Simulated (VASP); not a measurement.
# HC20 in VASP: further runs

The runs below take HC20 through single point, with LDA.

All numbers are computed with VASP 6.6.1; they aren't measurements. Logs are shortened: lines on timing, memory, paths and dates and some standing lists are left out, and cuts for length are marked.

## 1. The cell of the first run

The cell holds a slab with vacuum, 42 atoms: a = 7.202 Å, b = 8.468 Å, c = 22.792 Å, α = 90.00°, β = 90.00°, γ = 113.08°.

## 2. Single point, LDA

File INCAR:

```
SYSTEM = HC20
ALGO = Normal ; DIPOL = 0.5 0.5 0.288
EDIFF = 1E-6 ; ENCUT = 520
GGA = CA ; IDIPOL = 3
ISIF = 2 ; ISMEAR = 0
LASPH = .TRUE. ; LCHARG = .FALSE.
LDIPOL = .TRUE. ; LREAL = Auto
LUSENCCL = .FALSE. ; LWAVE = .FALSE.
NBANDS = 108 ; NELM = 100
PREC = Accurate ; SIGMA = 0.05
```

File KPOINTS:

```
k-points
0
G
  4 4 1
  0 0 0
```

File POSCAR:

```
HC20
1.0
    7.2015518731      0.0000000000      0.0000000000
   -3.3194130427      7.7907812636      0.0000000000
    0.0000000000      0.0000000000     22.7916832250
C H
40 2
Direct
    0.2501129010      0.1667043003      0.1755026147
    0.2501129010      0.6667043003      0.1755026147
    0.7501129009      0.1667043003      0.1755026147
    0.7501129009      0.6667043003      0.1755026147
    0.2498870990      0.3332956997      0.1755026147
    0.2498870990      0.8332956997      0.1755026147
    0.7498870990      0.3332956997      0.1755026147
    0.7498870990      0.8332956997      0.1755026147
    0.2501129010      0.4167043003      0.2291325538
    0.2501129010      0.9167043003      0.2291325538
    0.7501129009      0.4167043003      0.2291325538
    0.7501129009      0.9167043003      0.2291325538
    0.2498870990      0.0832956997      0.2291325538
    0.2498870991      0.5832956997      0.2291325538
    0.7498870990      0.0832956997      0.2291325538
    0.7498870990      0.5832956997      0.2291325538
    0.2500458055      0.1676520614      0.2827258575
    0.2500458055      0.6676520614      0.2827258575
    0.7500458055      0.1676520614      0.2827258575
    0.7500458055      0.6676520614      0.2827258575
    0.2499541945      0.3323479386      0.2827258575
    0.2499541945      0.8323479386      0.2827258575
    0.7499541945      0.3323479386      0.2827258575
    0.7499541945      0.8323479386      0.2827258575
    0.2500622594      0.4183368654      0.3365410697
    0.2500622594      0.9183368654      0.3365410697
    0.7500622594      0.4183368654      0.3365410697
    0.7500622594      0.9183368654      0.3365410697
    0.2499377406      0.0816631346      0.3365410697
    0.2499377406      0.5816631346      0.3365410697
    0.7499377406      0.0816631346      0.3365410697
    0.7499377406      0.5816631346      0.3365410697
    0.2501903787      0.1771682769      0.3857408485
    0.2501903787      0.6771682769      0.3857408485
    0.7501903787      0.1771682769      0.3857408485
    0.7501903787      0.6771682769      0.3857408485
    0.2498096213      0.3228317231      0.3857408485
    0.2498096213      0.8228317231      0.3857408485
    0.7498096213      0.3228317231      0.3857408485
    0.7498096213      0.8228317231      0.3857408485
    0.9998096213      0.2345629937      0.4195251018
    0.9998096213      0.4111004525      0.4195251018
```

Potentials or basis: VASP PAW LDA potentials, release 64 (C, H).

Launch:

```console
$ cat potpaw_LDA.64/C/POTCAR potpaw_LDA.64/H/POTCAR > POTCAR
$ mpirun -np 1 vasp_std > vasp.out
```

OUTCAR:

```text
SYSTEM = HC20
   EDIFF = 1E-6
   ENCUT = 520
   GGA = CA
   ISIF = 2
   ISMEAR = 0
   LASPH = .TRUE.
   LREAL = Auto
   NELM = 100
   PREC = Accurate

 ion  position               nearest neighbor table
   1  0.250  0.167  0.176-   5 1.41  13 1.41
   2  0.250  0.667  0.176-   6 1.41  14 1.41
   3  0.750  0.167  0.176-   7 1.41  15 1.41
   4  0.750  0.667  0.176-   8 1.41  16 1.41
   5  0.250  0.333  0.176-   1 1.41   9 1.41
   6  0.250  0.833  0.176-   2 1.41  10 1.41
   7  0.750  0.333  0.176-   3 1.41  11 1.41
   8  0.750  0.833  0.176-   4 1.41  12 1.41
   9  0.250  0.417  0.229-  14 1.41   5 1.41  21 1.41
  10  0.250  0.917  0.229-  13 1.41   6 1.41  22 1.41
  11  0.750  0.417  0.229-  16 1.41   7 1.41  23 1.41
  12  0.750  0.917  0.229-  15 1.41   8 1.41  24 1.41
  13  0.250  0.083  0.229-  10 1.41   1 1.41  17 1.41
  14  0.250  0.583  0.229-   9 1.41   2 1.41  18 1.41
[... 16 lines left out ...]
  31  0.750  0.082  0.337-  35 1.38  28 1.38  19 1.43
  32  0.750  0.582  0.337-  36 1.38  27 1.38  20 1.43
  33  0.250  0.177  0.386-  37 1.23  29 1.38
  34  0.250  0.677  0.386-  38 1.23  30 1.38
  35  0.750  0.177  0.386-  39 1.23  31 1.38
  36  0.750  0.677  0.386-  40 1.23  32 1.38
  37  0.250  0.323  0.386-  33 1.23  25 1.38
  38  0.250  0.823  0.386-  34 1.23  26 1.38
  39  0.750  0.323  0.386-  35 1.23  27 1.38
  40  0.750  0.823  0.386-  36 1.23  28 1.38
  41  1.000  0.235  0.420-
  42  1.000  0.411  0.420-

  LATTYP: Found a simple monoclinic cell.
 ALAT       =     7.2015518731
 B/A-ratio  =     3.1648294182
 C/A-ratio  =     1.1759212235
 COS(beta)  =    -0.3919737412

  Lattice vectors:

 A1 = (   7.2015518731,   0.0000000000,   0.0000000000)
 A2 = (   0.0000000000,   0.0000000000, -22.7916832250)
 A3 = (  -3.3194130427,   7.7907812636,   0.0000000000)

Analysis of symmetry for initial positions (statically):
=====================================================================
 Subroutine PRICEL returns:
 Original cell was already a primitive cell.

 Routine SETGRP: Setting up the symmetry group for a
 simple monoclinic supercell.

 Subroutine GETGRP returns: Found  1 space group operations
 (whereof  1 operations were pure point group operations)
 out of a pool of  4 trial point group operations.

The static configuration has the point symmetry C_1 .

Analysis of symmetry for dynamics (positions and initial velocities):
=====================================================================
 Subroutine PRICEL returns:
 Original cell was already a primitive cell.

 Routine SETGRP: Setting up the symmetry group for a
 simple monoclinic supercell.

 Subroutine GETGRP returns: Found  1 space group operations
 (whereof  1 operations were pure point group operations)
 out of a pool of  4 trial point group operations.

The dynamic configuration has the point symmetry C_1 .

 Subroutine INISYM returns: Found  1 space group operations
 (whereof  1 operations are pure point group operations),
 and found     1 'primitive' translations

----------------------------------------------------------------------------------------

                                     Primitive cell

  volume of cell :    1278.7437

  direct lattice vectors                    reciprocal lattice vectors
     7.201551873  0.000000000  0.000000000     0.138858960  0.059163545 -0.000000000
    -3.319413043  7.790781264  0.000000000     0.000000000  0.128356832  0.000000000
     0.000000000  0.000000000 22.791683225     0.000000000 -0.000000000  0.043875654

  length of vectors
     7.201551873  8.468457690 22.791683225     0.150937523  0.128356832  0.043875654

  position of ions in fractional coordinates (direct lattice)
     0.250112901  0.166704300  0.175502615
     0.250112901  0.666704300  0.175502615
     0.750112901  0.166704300  0.175502615
     0.750112901  0.666704300  0.175502615
     0.249887099  0.333295700  0.175502615
     0.249887099  0.833295700  0.175502615
[... 34 lines left out ...]
     0.999809621  0.234562994  0.419525102
     0.999809621  0.411100453  0.419525102

  ion indices of the primitive-cell ions
   primitive index   ion index
                 1           1
                 2           2
                 3           3
                 4           4
                 5           5
                 6           6
[... 34 lines left out ...]
                41          41
                42          42

----------------------------------------------------------------------------------------

 KPOINTS: k-points

Automatic generation of k-mesh.
 Grid dimensions read from file:
 generate k-points for:    4    4    1

 Generating k-lattice:

  Cartesian coordinates                     Fractional coordinates (reciprocal lattice)
     0.034714740  0.014790886 -0.000000000     0.250000000 -0.000000000  0.000000000
     0.000000000  0.032089208  0.000000000     0.000000000  0.250000000  0.000000000
[... 42 lines left out ...]
   NELM   =    100;   NELMIN=  2; NELMDL= -5     # of ELM steps
   EDIFF  = 0.1E-05   stopping-criterion for ELM
   LREAL  =      T    real-space projection
   EDIFFG = 0.1E-04   stopping-criterion for IOM
   NSW    =      0    number of steps for IOM
[... 5 lines left out ...]
   TEBEG  =    0.0;   TEEND  =   0.0 temperature during run
   PSTRESS=    0.0 pullay stress
   NELECT =     162.0000    total number of electrons
   NUPDOWN=      -1.0000    fix difference up-down
   EMIN   =  10.00;   EMAX   =-10.00  energy-range for DOS
   EFERMI =   0.00;   METHOD = LEGACY
   ISMEAR =     0;   SIGMA  =   0.05  broadening in eV -4-tet -1-fermi 0-gaus
   EFERMI_NEDOS =   21; number of points for ismear=-14 and -15
   IALGO  =     38    algorithm
   IMIX   =      4    mixing-type and parameters
     AMIX     =   0.40;   BMIX     =  1.00
     AMIX_MAG =   1.60;   BMIX_MAG =  1.00
  volume/ion in A,a.u.               =      30.45       205.46
  Fermi-wavevector in a.u.,A,eV,Ry     =   0.822215  1.553761  9.198046  0.676037
  Thomas-Fermi vector in A             =   1.933511
   LORBIT       =      0    0 simple, 1 ext, 2 COOP (PROOUT), +10 PAW based schemes
   GGA     = CA    functional components
   LHFCALC =     F    Hartree Fock is set to
   AEXX    =    0.0000 exact exchange contribution
   IVDW    =     0    specifies the selected vdW correction
   LEPSILON=     F    determine dielectric tensor
   LRPA    =     F    only Hartree local field effects (RPA)
 non-spin polarized calculation
 Gauss-broadening in eV      SIGMA  =   0.05
  energy-cutoff  :      520.00
  volume of cell :     1278.74
 maximum number of plane-waves:     34461
 NGX is ok and might be reduce to    54

 dipolmoment           0.000000      0.000000      0.869834 electrons x Angstroem

 number of electron     162.0000011 magnetization

 dipolmoment           0.000000      0.000000     -0.252423 electrons x Angstroem

 Free energy of the ion-electron system (eV)
  ---------------------------------------------------
  ext. energy  EPLUGINS =         0.00000000
  ---------------------------------------------------
  free energy    TOTEN  =      -367.04005494 eV

  energy without entropy =     -367.02609202  energy(sigma->0) =     -367.03307348

 E-fermi :  -3.3799     XC(G=0):  -3.7669

 val. band max:       -3.4040407499   @ k =   0.0000   0.5000   0.0000
 cond. band min:      -3.3648782063   @ k =   0.5000   0.0000   0.0000
 fundamental gap:      0.0391625436
 Fermi energy:        -3.3798887089

 k-point     1 :       0.0000    0.0000    0.0000
  band No.  band energies     occupation
      1     -22.1618      2.00000
      2     -21.8275      2.00000
      3     -20.8063      2.00000
      4     -20.6484      2.00000
      5     -20.4686      2.00000
      6     -20.3212      2.00000
[... 85 lines left out ...]
     92      -1.4105      0.00000
     93      -1.1006      0.00000

 k-point     2 :       0.2500    0.0000    0.0000
  band No.  band energies     occupation
      1     -22.1159      2.00000
      2     -21.8796      2.00000
      3     -20.8037      2.00000
      4     -20.6942      2.00000
      5     -20.4249      2.00000
      6     -20.3151      2.00000
[... 853 lines left out ...]
     92      -0.5548      0.00000
     93      -0.4689      0.00000
 [bands above 93 left out]

------------------------ aborting loop because EDIFF is reached ----------------------------------------

 vacuum level on the upper side and lower side of the slab       (xc-potential included)        -0.495         0.297

  FORCE on cell =-STRESS in cart. coord.  units (eV):
  Direction    XX          YY          ZZ          XY          YZ          ZX
  --------------------------------------------------------------------------------------
  -------------------------------------------------------------------------------------
  Total       -6.3881332     -1.2962194     -6.3483162     -2.2962309     -0.2221899     -0.0605502
  in kB       -8.0038887     -1.6240732     -7.9540007     -2.8770184     -0.2783885     -0.0758653
  external PRESSURE =      -5.8606542 kB  Pullay stress =       0.0000000 kB

 VOLUME and BASIS-vectors are now :
 -----------------------------------------------------------------------------
  energy-cutoff  :      520.00
  volume of cell :     1278.74
      direct lattice vectors                 reciprocal lattice vectors
     7.201551873  0.000000000  0.000000000     0.138858960  0.059163545 -0.000000000
    -3.319413043  7.790781264  0.000000000     0.000000000  0.128356832  0.000000000
     0.000000000  0.000000000 22.791683225     0.000000000 -0.000000000  0.043875654

 POSITION                                       TOTAL-FORCE (eV/Angst)
 -----------------------------------------------------------------------------------
      1.24784      1.29876      4.00000        -2.679330      6.432734      1.064843
     -0.41187      5.19415      4.00000        -2.753039      6.361049      1.074338
      4.84862      1.29876      4.00000        -2.758550      6.453856      1.094908
      3.18891      5.19415      4.00000        -2.689106      6.524030      1.184014
      0.69323      2.59663      4.00000         2.666182     -6.377959      1.106990
     -0.96648      6.49202      4.00000         2.751873     -6.385450      1.112522
[... 34 lines left out ...]
      6.42157      1.82743      9.56168        -0.200598      0.859700     -0.781030
      5.83557      3.20279      9.56168        -0.311678     -0.263625     -0.125865
 -----------------------------------------------------------------------------------
    total drift:                                0.000267     -0.000137     -0.043213

  FREE ENERGIE OF THE ION-ELECTRON SYSTEM (eV)
  ---------------------------------------------------
  free  energy   TOTEN  =      -367.0400549434 eV

  energy  without entropy=     -367.0260920222  energy(sigma->0) =     -367.03307348

 vacuum level on the upper side and lower side of the slab         2.378         3.187
```

It took 3.5 min on 1 × NVIDIA H100 80GB with 1 thread of AMD EPYC 7R13 (Zen 3), shared host; peak memory 2.3 GiB.

Results:

| Quantity | Value |
| --- | --- |
| Free energy | -367.0401 eV |
| Largest force | 7.155 eV/Å |
| Band gap on the k mesh | 0.04 eV (least direct gap 0.06 eV) |

Forces in eV/Å, atoms in the order of the input:
```
C   -2.679  6.433  1.065
C   -2.753  6.361  1.074
C   -2.759  6.454  1.095
C   -2.689  6.524  1.184
C    2.666 -6.378  1.107
C    2.752 -6.385  1.113
C    2.737 -6.429  1.038
C    2.695 -6.512  1.188
C   -0.153  0.441 -1.234
C   -0.142  0.384 -1.159
C   -0.161  0.314 -1.125
C   -0.172  0.356 -1.195
C    0.142 -0.350 -1.094
C    0.213 -0.416 -1.094
C    0.137 -0.313 -1.100
C    0.097 -0.393 -1.201
C   -0.062 -0.131 -0.178
C    0.028 -0.100 -0.078
C    0.140 -0.120 -0.291
C    0.025 -0.012 -0.026
C    0.031  0.244  0.098
C   -0.050  0.021 -0.054
C    0.005  0.112 -0.188
C    0.031  0.048 -0.035
C    0.237  0.445 -0.953
C    0.154  0.001  0.029
C   -0.275 -0.089 -0.526
C   -0.049  0.113  0.041
C    0.056  0.078 -0.068
C    0.152 -0.214 -0.211
C   -0.625 -0.043 -0.539
C   -0.003 -0.174  0.021
C    1.051 -2.348  0.178
C   -0.046 -0.973  0.404
C    2.848 -3.811  0.918
C    0.079 -0.219  0.196
C   -2.609  1.425  1.227
C   -0.321  0.641  0.247
C   -0.130  4.189  0.851
C   -0.085  0.231  0.182
H   -0.201  0.860 -0.781
H   -0.312 -0.264 -0.126
```

## 3. Single point, LDA

File INCAR:

```
ALGO = Normal ; DIPOL = 0.5 0.5 0.288
EDIFF = 1E-6 ; ENCUT = 520
IDIPOL = 3 ; ISIF = 2
ISMEAR = 0 ; LASPH = T
LCHARG = F ; LDIPOL = T
LREAL = Auto ; LUSENCCL = F
LWAVE = F ; NBANDS = 108
NELM = 80 ; PREC = Accurate
SIGMA = 0.05
```

File KPOINTS:

```
k-points
0
Gamma
  4 4 1
```

POSCAR: that of step 2 with these lines changed.

```diff
@@ -48,3 +48,3 @@
     0.7498096213      0.8228317231      0.3857408485
-    0.9998096213      0.2345629937      0.4195251018
-    0.9998096213      0.4111004525      0.4195251018
+    0.9998096213      0.2136619033      0.4054848926
+    0.9998096213      0.4320015429      0.4054848926
```

Potentials or basis: VASP PAW LDA potentials, release 64 (C, H).

Launch:

```console
$ cat potpaw_LDA.64/C/POTCAR potpaw_LDA.64/H/POTCAR > POTCAR
$ mpirun -np 1 vasp_std > vasp.out
```

Run time: 3.2 min. Hardware: 1 × NVIDIA H100 80GB with 1 thread of AMD EPYC 7R13 (Zen 3), shared host; peak memory 2.3 GiB.

Results (log left out):

| Quantity | Value |
| --- | --- |
| Free energy | -367.3422 eV |
| Largest force | 7.221 eV/Å |
| Band gap on the k mesh | 0.03 eV (least direct gap 0.08 eV) |

Forces on the atoms (eV/Å):
```
C   -2.729  6.548  1.047
C   -2.757  6.427  1.044
C   -2.715  6.448  1.120
C   -2.717  6.586  1.176
C    2.737 -6.484  1.099
C    2.689 -6.464  1.112
C    2.745 -6.394  1.078
C    2.725 -6.576  1.216
C   -0.211  0.495 -1.257
C   -0.123  0.451 -1.150
C   -0.191  0.342 -1.180
C   -0.139  0.368 -1.211
C    0.169 -0.411 -1.073
C    0.241 -0.441 -1.079
C    0.118 -0.322 -1.121
C    0.113 -0.399 -1.181
C   -0.048 -0.029 -0.153
C    0.088 -0.133 -0.066
C    0.120 -0.351 -0.282
C    0.023 -0.006 -0.095
C    0.040  0.167  0.083
C   -0.042  0.063 -0.044
C   -0.231  0.277 -0.107
C    0.029  0.038 -0.075
C    0.190  0.652 -1.056
C    0.117  0.092 -0.013
C   -0.711 -0.216 -1.194
C   -0.031  0.192  0.033
C    0.082 -0.317 -0.088
C    0.155 -0.084 -0.442
C   -0.927 -0.191 -0.972
C    0.123 -0.318  0.026
C    0.900 -1.884  0.030
C   -0.104 -1.138  0.472
C    4.668 -4.220  1.152
C    0.029 -0.069  0.211
C   -2.427  1.096  1.188
C   -0.344  0.689  0.289
C    1.170  5.904  1.275
C   -0.038  0.094  0.195
H   -0.928 -0.438 -0.242
H   -1.858 -0.046  0.233
```

Levels at points of the mesh, in eV from the valence-band top:
| k point | band 79 | band 80 | band 81 | band 82 | band 83 | band 84 |
| --- | --- | --- | --- | --- | --- | --- |
| (0.00, 0.00, 0.00) | -0.47 | -0.41 | -0.08 | 0.03 | 0.40 | 0.55 |
| (0.50, 0.00, 0.00) | -0.50 | -0.25 | -0.04 | 0.04 | 0.28 | 0.57 |
| (0.00, 0.50, 0.00) | -1.07 | -1.06 | 0.00 | 0.37 | 0.64 | 0.67 |
| (0.50, 0.50, 0.00) | -0.81 | -0.80 | -0.12 | 0.33 | 0.65 | 0.68 |

## 4. Single point, LDA

File INCAR:

```
SYSTEM = HC20
ALGO = Normal
DIPOL = 0.5 0.5 0.289
EDIFF = 1E-6
ENCUT = 520
IDIPOL = 3
ISIF = 2
ISMEAR = 0
LASPH = .TRUE.
LCHARG = .FALSE.
LDIPOL = .TRUE.
LREAL = Auto
LUSENCCL = .FALSE.
LWAVE = .FALSE.
NBANDS = 108
NELM = 100
PREC = Accurate
SIGMA = 0.05
```

File KPOINTS:

```
k-points
0
G
  4 4 1
  0 0 0
```

POSCAR: that of step 3 with these lines changed.

```diff
@@ -48,3 +48,3 @@
     0.7498096213      0.8228317231      0.3857408485
-    0.9998096213      0.2136619033      0.4054848926
-    0.9998096213      0.4320015429      0.4054848926
+    0.9998096213      0.2136619033      0.4335653110
+    0.9998096213      0.4320015429      0.4335653110
```

Launch:

```console
$ cat potpaw_LDA.64/C/POTCAR potpaw_LDA.64/H/POTCAR > POTCAR
$ mpirun -np 1 vasp_std > vasp.out
```

Run time: 3.4 min. Hardware: 1 × NVIDIA H100 80GB with 1 thread of AMD EPYC 7R13 (Zen 3), shared host; peak memory 2.3 GiB.

It converged, with:

| Quantity | Value |
| --- | --- |
| Free energy | -366.4303 eV |
| Largest force | 7.221 eV/Å |
| Band gap on the k mesh | 0.03 eV (least direct gap 0.07 eV) |

Forces in eV/Å, atoms in the order of the input:
```
C   -2.683  6.482  1.071
C   -2.743  6.372  1.063
C   -2.733  6.424  1.122
C   -2.741  6.574  1.184
C    2.698 -6.436  1.109
C    2.742 -6.422  1.113
C    2.725 -6.392  1.064
C    2.729 -6.569  1.177
C   -0.158  0.448 -1.196
C   -0.155  0.402 -1.144
C   -0.172  0.329 -1.153
C   -0.169  0.378 -1.179
C    0.154 -0.389 -1.120
C    0.210 -0.406 -1.111
C    0.138 -0.337 -1.149
C    0.132 -0.407 -1.201
C   -0.086 -0.059 -0.114
C    0.053 -0.107 -0.044
C    0.112 -0.209 -0.189
C    0.025  0.006 -0.031
C    0.022  0.120  0.061
C   -0.063  0.040 -0.079
C   -0.045  0.162 -0.127
C    0.040  0.037 -0.054
C    0.041  0.384 -0.522
C    0.173  0.003 -0.012
C   -0.157 -0.204 -0.551
C   -0.057  0.138  0.044
C    0.038 -0.135 -0.114
C    0.110 -0.094 -0.215
C   -0.608  0.107 -0.621
C    0.002 -0.177  0.017
C    0.795 -1.788  0.234
C   -0.093 -1.233  0.481
C    3.261 -3.763  1.405
C    0.092 -0.217  0.193
C   -1.855  1.263  1.076
C   -0.387  0.864  0.318
C   -0.026  4.444  1.257
C   -0.060  0.248  0.187
H   -0.662  0.095 -1.388
H   -0.638  0.022 -0.863
```

Levels at points of the mesh, in eV from the valence-band top:
```csv
k point,band 79,band 80,band 81,band 82,band 83,band 84
"(0.00, 0.00, 0.00)",-0.50,-0.37,-0.02,0.05,0.42,0.62
"(0.50, 0.00, 0.00)",-0.40,-0.30,-0.01,0.07,0.27,0.51
"(0.00, 0.50, 0.00)",-1.07,-1.06,0.00,0.11,0.63,0.67
"(0.50, 0.50, 0.00)",-0.79,-0.77,-0.07,0.15,0.54,0.69
```

## 5. Summary

| cell | gap on the mesh (eV) | largest force (eV/Å) |
| --- | --- | --- |
| as given, atomic positions A | 0.04 | 7.16 |
| as given, atomic positions B | 0.03 | 7.22 |
| as given, atomic positions C | 0.03 | 7.22 |

Alike in all rows: task single point; level LDA; potentials or basis VASP PAW LDA potentials, release 64 (C, H); no spin polarisation; k mesh 4 × 4 × 1; cutoff (eV) 520; smearing gaussian 0.05 eV.

Total energies depend on the potentials used, so only differences within one code and one set of settings carry meaning.
